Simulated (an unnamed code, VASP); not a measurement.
One calculation of Cr, two programs

File INCAR:

```
SYSTEM = Cr
PREC = Accurate
ENCUT = 520
EDIFF = 1E-6
ISMEAR = -1
SIGMA = 0.05
LREAL = .FALSE.
LASPH = .TRUE.
NELM = 150
ALGO = Normal
ISIF = 2
LWAVE = .FALSE.
LCHARG = .FALSE.
ISPIN = 2
MAGMOM = 1.011 -1.011
LORBIT = 11
LMAXMIX = 4
GGA = PE
NBANDS = 23
```

Contents of KPOINTS:

```
Automatic mesh
0
G
  12 12 12
  0 0 0
```

POSCAR

```
Cr
1.0
    2.7452450345      0.0000000000      0.0000000000
    0.0000000000      2.7452450345      0.0000000000
    0.0000000000      0.0000000000      2.7471123070
Cr
2
Direct
    1.0000000000      0.0000000000      0.0000000000
    0.5000000000      0.5000000000      0.5000000000
```

Input for the unnamed code:

```yaml
crystal:
  lattice:
    - [2.7452450345, 0.0, 0.0]
    - [0.0, 2.7452450345, 0.0]
    - [0.0, 0.0, 2.747112307]
  atoms:
    - { symbol: Cr, position: [1.0, 0.0, 0.0], spin: 1.011 }
    - { symbol: Cr, position: [0.5, 0.5, 0.5], spin: -1.011 }
hamiltonian:
  xc: pbe
  pseudopotentials:
    kind: paw
    paw:
      Cr: "pseudopotentials/Cr.paw"
basis:
  ecutwfc: 420
  fft_grid_basis: typed
kpoints:
  mp_grid: { grid: [12, 12, 12], shift: [0, 0, 0] }
magnetization:
  spin_polarized: true
scf:
  occupations: { method: fermi_dirac, width: 0.05 }
  lower_state_search: "off"
output:
  stress: true
```

Alike in both runs: task single point; functional PBE; k mesh 12 × 12 × 12; occupations fermi-dirac, width 0.05 eV; collinear spin.

|  | VASP | unnamed code |
| --- | --- | --- |
| version | VASP 6.6.1 | unnamed code |
| potentials or method | VASP PAW PBE potentials, release 64 (Cr_pv) | plane waves (420 eV) with PAW, scalar-relativistic |
| plane-wave cutoff (eV) | 520 | 420 |
| valence electrons in the cell | 24 | 28 |

```csv
,VASP,unnamed code,unnamed code less VASP
net moment per atom (μB),0.00,0.00,0.000
```

VASP's potentials hold 24 valence electrons a cell and the unnamed code's 28, so a difference there can come from the potentials and not from the codes. The unnamed code's warnings: seeded moment not kept.

Cost of the runs:

- unnamed code: 20 s of wall time on 1 thread of an Intel Xeon Platinum 8259CL (Skylake/Cascade Lake), started by `dft run input.yaml --threads 1 --pin off --max-ram 3584MiB --backend cpu --events-out ev --progress --plain --runs-dir out`.

Each run was timed once on a host shared with other jobs, which can slow it. A run may also have computed things that aren't shown. The unnamed code was a development build. These times show the scale of the cost.
